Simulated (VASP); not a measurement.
# Bi2O (antifluorite type) (Fm-3m) in VASP: a series of runs

The runs below take Bi2O (antifluorite type) through single point, with PBE.

All numbers are computed with VASP 6.6.1; they aren't measurements. Logs are shortened: lines on timing, memory, paths and dates and some standing lists are left out, and cuts for length are marked.

### Step 1. The cell of the first run

Symmetry: Fm-3m, No. 225, cubic system. The conventional cell has a = 6.562 Å, b = 6.562 Å, c = 6.562 Å, α = 90.00°, β = 90.00°, γ = 90.00°. Bi (site symmetry -43m) has 4 O at 2.84 Å and 6 Bi at 3.28 Å within 3.7 Å. Within 3.7 Å of O (site symmetry m-3m) lie 8 Bi at 2.84 Å.

### Step 2. Single point, PBE

The input, INCAR:

```
SYSTEM = Bi2O
PREC = Accurate ; ENCUT = 520
EDIFF = 1E-7 ; ISMEAR = -1
SIGMA = 0.06122561905347299 ; LREAL = .FALSE.
LASPH = .TRUE. ; NELM = 80
ALGO = Normal ; ISIF = 2
LWAVE = .FALSE. ; LCHARG = .FALSE.
GGA = PE ; NBANDS = 25
```

The input, KPOINTS:

```
regular mesh
0
G
  15 15 15
  0 0 0
```

The input, POSCAR:

```
Bi2O
1.0
    0.0000000000      3.2811838000      3.2811838000
    3.2811838000      0.0000000000      3.2811838000
    3.2811838000      3.2811838000      0.0000000000
Bi O
2 1
Direct
    0.2500000000      0.2500000000      0.2500000000
    0.7500000000      0.7500000000      0.7500000000
    0.0000000000      0.0000000000      0.0000000000
```

Potentials or basis: VASP PAW PBE potentials, release 64 (Bi_d, O).

Started as:

```sh
$ cat potpaw_PBE.64/Bi_d/POTCAR potpaw_PBE.64/O/POTCAR > POTCAR
$ mpirun -np 1 vasp_std > vasp.out
```

OUTCAR:

```text
SYSTEM = Bi2O
   PREC = Accurate
   ENCUT = 520
   EDIFF = 1E-7
   ISMEAR = -1
   LREAL = .FALSE.
   LASPH = .TRUE.
   NELM = 80
   ISIF = 2
   GGA = PE

 ion  position               nearest neighbor table
   1  0.250  0.250  0.250-   3 2.84   3 2.84   3 2.84   3 2.84   2 3.28   2 3.28   2 3.28   2 3.28
                             2 3.28   2 3.28
   2  0.750  0.750  0.750-   3 2.84   3 2.84   3 2.84   3 2.84   1 3.28   1 3.28   1 3.28   1 3.28
                             1 3.28   1 3.28
   3  0.000  0.000  0.000-   2 2.84   2 2.84   2 2.84   1 2.84   1 2.84   1 2.84   2 2.84   1 2.84

  LATTYP: Found a face centered cubic cell.
 ALAT       =     6.5623676000

  Lattice vectors:

 A1 = (   0.0000000000,   3.2811838000,   3.2811838000)
 A2 = (   3.2811838000,   0.0000000000,   3.2811838000)
 A3 = (   3.2811838000,   3.2811838000,   0.0000000000)

Analysis of symmetry for initial positions (statically):
=====================================================================
 Subroutine PRICEL returns:
 Original cell was already a primitive cell.

 Routine SETGRP: Setting up the symmetry group for a
 face centered cubic supercell.

 Subroutine GETGRP returns: Found 48 space group operations
 (whereof 48 operations were pure point group operations)
 out of a pool of 48 trial point group operations.

The static configuration has the point symmetry O_h .

Analysis of symmetry for dynamics (positions and initial velocities):
=====================================================================
 Subroutine PRICEL returns:
 Original cell was already a primitive cell.

 Routine SETGRP: Setting up the symmetry group for a
 face centered cubic supercell.

 Subroutine GETGRP returns: Found 48 space group operations
 (whereof 48 operations were pure point group operations)
 out of a pool of 48 trial point group operations.

The dynamic configuration has the point symmetry O_h .

 Subroutine INISYM returns: Found 48 space group operations
 (whereof 48 operations are pure point group operations),
 and found     1 'primitive' translations

----------------------------------------------------------------------------------------

                                     Primitive cell

  volume of cell :      70.6515

  direct lattice vectors                    reciprocal lattice vectors
     0.000000000  3.281183800  3.281183800    -0.152384027  0.152384027  0.152384027
     3.281183800  0.000000000  3.281183800     0.152384027 -0.152384027  0.152384027
     3.281183800  3.281183800  0.000000000     0.152384027  0.152384027 -0.152384027

  length of vectors
     4.640294631  4.640294631  4.640294631     0.263936877  0.263936877  0.263936877

  position of ions in fractional coordinates (direct lattice)
     0.250000000  0.250000000  0.250000000
     0.750000000  0.750000000  0.750000000
     0.000000000  0.000000000  0.000000000

  ion indices of the primitive-cell ions
   primitive index   ion index
                 1           1
                 2           2
                 3           3

----------------------------------------------------------------------------------------

 KPOINTS: regular mesh

Automatic generation of k-mesh.
 Grid dimensions read from file:
 generate k-points for:   15   15   15

 Generating k-lattice:

  Cartesian coordinates                     Fractional coordinates (reciprocal lattice)
    -0.010158935  0.010158935  0.010158935     0.066666667  0.000000000  0.000000000
     0.010158935 -0.010158935  0.010158935     0.000000000  0.066666667  0.000000000
     0.010158935  0.010158935 -0.010158935     0.000000000  0.000000000  0.066666667

  Length of vectors
     0.017595792  0.017595792  0.017595792

  Shift w.r.t. Gamma in fractional coordinates (k-lattice)
     0.000000000  0.000000000  0.000000000

 Subroutine IBZKPT returns following result:
 ===========================================

 Found    120 irreducible k-points:

 Following reciprocal coordinates:
            Coordinates               Weight
  0.000000  0.000000  0.000000      1.000000
  0.066667  0.000000  0.000000      8.000000
  0.133333  0.000000  0.000000      8.000000
  0.200000  0.000000  0.000000      8.000000
  0.266667  0.000000  0.000000      8.000000
  0.333333  0.000000  0.000000      8.000000
[... 16 lines left out ...]
  0.133333  0.133333  0.000000      6.000000
  0.200000  0.133333  0.000000     24.000000
 [... further k-points ...]
   k-points           NKPTS =    120   k-points in BZ     NKDIM =    120   number of bands    NBANDS=     25
   number of dos      NEDOS =    301   number of ions     NIONS =      3
   total plane-waves  NPLWV =  46656
   dimension x,y,z NGX =    36 NGY =   36 NGZ =   36
   dimension x,y,z NGXF=    72 NGYF=   72 NGZF=   72
   ions per type =               2   1
   NGX,Y,Z   is equivalent  to a cutoff of  12.90, 12.90, 12.90 a.u.
   NGXF,Y,Z  is equivalent  to a cutoff of  25.80, 25.80, 25.80 a.u.
 SYSTEM =  Bi2O
   PREC   = accura    normal or accurate (medium, high low for compatibility)
   ISTART =      0    job   : 0-new  1-cont  2-samecut
   ICHARG =      2    charge: 1-file 2-atom 10-const
   ISPIN  =      1    spin polarized calculation?
   LNONCOLLINEAR =      F non collinear calculations
   LSORBIT =      F    spin-orbit coupling
   LASPH  =      T    aspherical Exc in radial PAW
   ENCUT  =  520.0 eV  38.22 Ry    6.18 a.u.   8.63  8.63  8.63*2*pi/ulx,y,z
   NELM   =     80;   NELMIN=  2; NELMDL= -5     # of ELM steps
   EDIFF  = 0.1E-06   stopping-criterion for ELM
   LREAL  =      F    real-space projection
   EDIFFG = 0.1E-05   stopping-criterion for IOM
   NSW    =      0    number of steps for IOM
   IBRION =     -1    ionic relax: 0-MD 1-quasi-New 2-CG
   NFREE  =      0    steps in history (QN), initial steepest desc. (CG)
   ISIF   =      2    stress and relaxation
   ISYM   =      2    0-nonsym 1-usesym 2-fastsym
   POTIM  = 0.5000    time-step for ionic-motion
   TEBEG  =    0.0;   TEEND  =   0.0 temperature during run
   PSTRESS=    0.0 pullay stress
   NELECT =      36.0000    total number of electrons
   NUPDOWN=      -1.0000    fix difference up-down
   EMIN   =  10.00;   EMAX   =-10.00  energy-range for DOS
   EFERMI =   0.00;   METHOD = LEGACY
   ISMEAR =    -1;   SIGMA  =   0.06  broadening in eV -4-tet -1-fermi 0-gaus
   EFERMI_NEDOS =   21; number of points for ismear=-14 and -15
   IALGO  =     38    algorithm
   IMIX   =      4    mixing-type and parameters
     AMIX     =   0.40;   BMIX     =  1.00
     AMIX_MAG =   1.60;   BMIX_MAG =  1.00
  volume/ion in A,a.u.               =      23.55       158.93
  Fermi-wavevector in a.u.,A,eV,Ry     =   1.307581  2.470969 23.262790  1.709767
  Thomas-Fermi vector in A             =   2.438305
   LORBIT       =      0    0 simple, 1 ext, 2 COOP (PROOUT), +10 PAW based schemes
   GGA     = PE    functional components
   LHFCALC =     F    Hartree Fock is set to
   AEXX    =    0.0000 exact exchange contribution
   IVDW    =     0    specifies the selected vdW correction
   LEPSILON=     F    determine dielectric tensor
   LRPA    =     F    only Hartree local field effects (RPA)
 non-spin polarized calculation
  energy-cutoff  :      520.00
  volume of cell :       70.65
 maximum number of plane-waves:      1932
   NGX = 17   NGY = 17   NGZ = 17

 number of electron      35.9999985 magnetization

 Free energy of the ion-electron system (eV)
  ---------------------------------------------------
  ext. energy  EPLUGINS =         0.00000000
  ---------------------------------------------------
  free energy    TOTEN  =       -12.32321629 eV

  energy without entropy =      -12.29436845  energy(sigma->0) =      -12.30879237

 E-fermi :   6.9784     XC(G=0): -10.3251

 val. band max:        6.9779378009   @ k =   0.3333   0.3333   0.0000
 cond. band min:       6.9815377424   @ k =  -0.4667   0.4000   0.0667
 fundamental gap:      0.0035999414
 Fermi energy:         6.9784301435

 k-point     1 :       0.0000    0.0000    0.0000
  band No.  band energies     occupation
      1     -16.2135      2.00000
      2     -16.2135      2.00000
      3     -16.0664      2.00000
      4     -16.0664      2.00000
      5     -16.0664      2.00000
      6     -15.9054      2.00000
[... 17 lines left out ...]
     24      14.5054      0.00000
     25      14.5054      0.00000

 k-point     2 :       0.0667    0.0000    0.0000
  band No.  band energies     occupation
      1     -16.2093      2.00000
      2     -16.2093      2.00000
      3     -16.0651      2.00000
      4     -16.0644      2.00000
      5     -16.0644      2.00000
      6     -15.9070      2.00000
[... 17 lines left out ...]
     24      14.6910      0.00000
     25      14.6910      0.00000

 k-point     3 :       0.1333    0.0000    0.0000
  band No.  band energies     occupation
      1     -16.1968      2.00000
      2     -16.1968      2.00000
      3     -16.0611      2.00000
      4     -16.0587      2.00000
      5     -16.0587      2.00000
      6     -15.9121      2.00000
[... 17 lines left out ...]
     24      15.1035      0.00000
     25      15.1170      0.00000

 k-point     4 :       0.2000    0.0000    0.0000
  band No.  band energies     occupation
      1     -16.1766      2.00000
      2     -16.1766      2.00000
      3     -16.0544      2.00000
      4     -16.0495      2.00000
      5     -16.0495      2.00000
      6     -15.9206      2.00000
[... 17 lines left out ...]
     24      15.4069      0.00000
     25      15.4069      0.00000
[... 477 lines left out ...]
 k-point    22 :      -0.0667    0.0667    0.0000
  band No.  band energies     occupation
      1     -16.2075      2.00000
      2     -16.1973      2.00000
      3     -16.0643      2.00000
      4     -16.0627      2.00000
      5     -16.0583      2.00000
      6     -15.9121      2.00000
[... 17 lines left out ...]
     24      14.9192      0.00000
     25      15.0395      0.00000

 k-point    23 :       0.1333    0.1333    0.0000
  band No.  band energies     occupation
      1     -16.2115      2.00000
      2     -16.1731      2.00000
      3     -16.0710      2.00000
      4     -16.0509      2.00000
      5     -16.0509      2.00000
      6     -15.9181      2.00000
[... 17 lines left out ...]
     24      14.6810      0.00000
     25      15.1634      0.00000

 k-point    24 :       0.2000    0.1333    0.0000
  band No.  band energies     occupation
      1     -16.2064      2.00000
      2     -16.1508      2.00000
      3     -16.0713      2.00000
      4     -16.0424      2.00000
      5     -16.0421      2.00000
      6     -15.9254      2.00000
[... 17 lines left out ...]
     24      14.9806      0.00000
     25      15.3079      0.00000

 [... further k-points ...]
[... 5 lines left out ...]
  --------------------------------------------------------------------------------------
  -------------------------------------------------------------------------------------
  Total       -0.6342426     -0.6342426     -0.6342426     -0.0000000      0.0000000      0.0000000
  in kB      -14.3828296    -14.3828296    -14.3828296     -0.0000000      0.0000000      0.0000000
  external PRESSURE =     -14.3828296 kB  Pullay stress =       0.0000000 kB

 VOLUME and BASIS-vectors are now :
 -----------------------------------------------------------------------------
  energy-cutoff  :      520.00
  volume of cell :       70.65
      direct lattice vectors                 reciprocal lattice vectors
     0.000000000  3.281183800  3.281183800    -0.152384027  0.152384027  0.152384027
     3.281183800  0.000000000  3.281183800     0.152384027 -0.152384027  0.152384027
     3.281183800  3.281183800  0.000000000     0.152384027  0.152384027 -0.152384027

 POSITION                                       TOTAL-FORCE (eV/Angst)
 -----------------------------------------------------------------------------------
      1.64059      1.64059      1.64059         0.000000      0.000000      0.000000
      4.92178      4.92178      4.92178        -0.000000      0.000000      0.000000
      0.00000      0.00000      0.00000        -0.000000     -0.000000     -0.000000
 -----------------------------------------------------------------------------------
    total drift:                                0.000000      0.000000      0.000000

  FREE ENERGIE OF THE ION-ELECTRON SYSTEM (eV)
  ---------------------------------------------------
  free  energy   TOTEN  =       -12.3232162861 eV

  energy  without entropy=      -12.2943684548  energy(sigma->0) =      -12.30879237
```

Wall time 2.7 min (1 thread of Oxide Virtual Turin-like, shared host); peak memory 0.29 GiB.

Results:

```
Free energy            : -12.3232 eV
Pressure               : -1.4 GPa
Band gap on the k mesh : zero (bands 18 and 19 overlap by 1.83 eV)
```

Caveat: spin-orbit coupling is left out, which moves the levels of the heavy elements.

[end of part 1 of 2]
